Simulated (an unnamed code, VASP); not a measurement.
## Two plane-wave programs on BaZrO3

The input POSCAR:

```
BaZrO3
1.0
    4.1626965277      0.0000000000      0.0000000000
    0.0000000000      4.1626965277      0.0000000000
    0.0000000000      0.0000000000      4.1626965277
Ba Zr O
1 1 3
Direct
    0.0000000000      0.0000000000      0.0000000000
    0.5000000000      0.5000000000      0.5000000000
    0.0000000000      0.5000000000      0.5000000000
    0.5000000000      0.0000000000      0.5000000000
    0.5000000000      0.5000000000      0.0000000000
```

INCAR.step1

```
SYSTEM = BaZrO3
PREC = Accurate ; ENCUT = 1480
ISMEAR = 0 ; SIGMA = 0.02
LREAL = .FALSE. ; LASPH = .TRUE.
NELM = 120 ; NBANDS = 28
GGA = PE ; ALGO = Normal
EDIFF = 1E-5 ; LWAVE = .TRUE.
LCHARG = .FALSE. ; GGA_COMPAT = .FALSE.
```

File INCAR.step2:

```
SYSTEM = BaZrO3
PREC = Accurate ; ENCUT = 1480
EDIFF = 1E-6 ; ISMEAR = 0
SIGMA = 0.02 ; LREAL = .FALSE.
LASPH = .TRUE. ; NELM = 120
ALGO = Normal ; ISIF = 2
LWAVE = .FALSE. ; LCHARG = .FALSE.
METAGGA = R2SCAN ; LMIXTAU = .TRUE.
NBANDS = 28 ; ISTART = 1
GGA_COMPAT = .FALSE.
```

KPOINTS

```
Automatic mesh
0
G
  6 6 6
  0 0 0
```

Input for the unnamed code:

```yaml
crystal:
  lattice:
    - [4.1626965277, 0.0, 0.0]
    - [0.0, 4.1626965277, 0.0]
    - [0.0, 0.0, 4.1626965277]
  atoms:
    - { symbol: Ba, position: [0.0, 0.0, 0.0] }
    - { symbol: Zr, position: [0.5, 0.5, 0.5] }
    - { symbol: O, position: [0.0, 0.5, 0.5] }
    - { symbol: O, position: [0.5, 0.0, 0.5] }
    - { symbol: O, position: [0.5, 0.5, 0.0] }
basis:
  ecutwfc: 500
kpoints:
  mp_grid: { grid: [6, 6, 6] }
hamiltonian:
  xc: r2scan
scf:
  occupations: { method: gaussian, width: 0.02 }
output:
  forces: true
  stress: true
  eigenvalues: true
```

Alike in both runs: task single point; functional r2SCAN; k mesh 6 × 6 × 6; occupations gaussian, width 0.02 eV; no spin polarisation.

```csv
,VASP,unnamed code
version,VASP 6.6.1,unnamed code
potentials or method,"VASP PAW PBE potentials, release 64 (Ba_sv, Zr_sv, O_h)","scalar-relativistic, plane waves, PAW"
plane-wave cutoff (eV),1480,500
valence electrons in the cell,40,40
```

|  | VASP | unnamed code | unnamed code less VASP |
| --- | --- | --- | --- |
| gap on the k mesh at the Fermi level (eV) | 3.77 | 3.81 | +0.046 |
| least direct gap on the mesh (eV) | 3.98 | 4.00 | +0.022 |
| pressure (GPa) | 6.3 | 5.3 | -1.03 |

VASP's potentials were made for PBE, not for r2SCAN. The functional is the same, so the differences come from potentials, cutoffs and numerics.

Spin-orbit coupling is off throughout.

How long it took:

- unnamed code: 6.3 s of wall time on 2 threads of an AMD EPYC (Zen 3), started by `dft run input.yaml --threads 2 --pin off --max-ram 5120MiB --backend cpu --events-out ev --progress --plain --runs-dir out`.

Each time is that of a single run on a shared host, so it is rough. A run may also have computed things that aren't shown. The unnamed code was a development build. These times show the scale of the cost.
